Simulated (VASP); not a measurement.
Wanted: the native input for a VASP 6.6.1 run.

- Task: single point
- Functional: PBE
- Potentials or basis: VASP PAW PBE potentials, release 64 (Mn_pv)
- Cutoff: 520 eV
- k mesh: 18 × 18 × 10
- Occupations: gaussian, width 0.1 eV
- Spin: no spin polarisation
- Dipole correction: no
- Further INCAR settings: ALGO = Normal; EDIFF = 1e-07; NBANDS = 20

The structure of Mn lies in POSCAR:

```
Mn
1.0
    2.4813013747      0.0000000000      0.0000000000
   -1.2406506873      2.1488700249      0.0000000000
    0.0000000000      0.0000000000      4.0160528490
Mn
2
Direct
    0.3333333333      0.6666666667      0.2500000000
    0.6666666667      0.3333333333      0.7500000000
```

This isn't the form of Mn at room conditions, which is a 58-atom cubic cell.

One way to write it, as run:

INCAR

```
SYSTEM = Mn
ALGO     = Normal         ! electronic algorithm
EDIFF    = 1E-7           ! SCF threshold, eV
ENCUT    = 520            ! plane-wave cutoff, eV
GGA      = PE             ! functional
ISIF     = 2              ! what is computed and relaxed
ISMEAR   = 0              ! smearing method
LASPH    = .TRUE.         ! aspherical terms in the spheres
LCHARG   = .FALSE.        ! write CHGCAR
LREAL    = .FALSE.        ! projectors in reciprocal space
LWAVE    = .FALSE.        ! write WAVECAR
NBANDS   = 20             ! bands
NELM     = 80             ! most SCF steps
PREC     = Accurate       ! precision mode
SIGMA    = 0.1            ! smearing width, eV
```

KPOINTS

```
k-points
0
G
  18 18 10
  0 0 0
```

Potentials or basis: VASP PAW PBE potentials, release 64 (Mn_pv).

Command:

```bash
$ cat potpaw_PBE.64/Mn_pv/POTCAR > POTCAR
$ mpirun -np 1 vasp_std > vasp.out
```

Results of the run:

- Pressure: -0.1 GPa
- Band gap on the k mesh: zero (bands 13 and 14 overlap by 2.17 eV)

Caveat: the run has no spin polarisation.

Run time: 110 s on 1 thread of Intel Xeon 8259CL, on a shared host, peak memory 0.19 GiB.
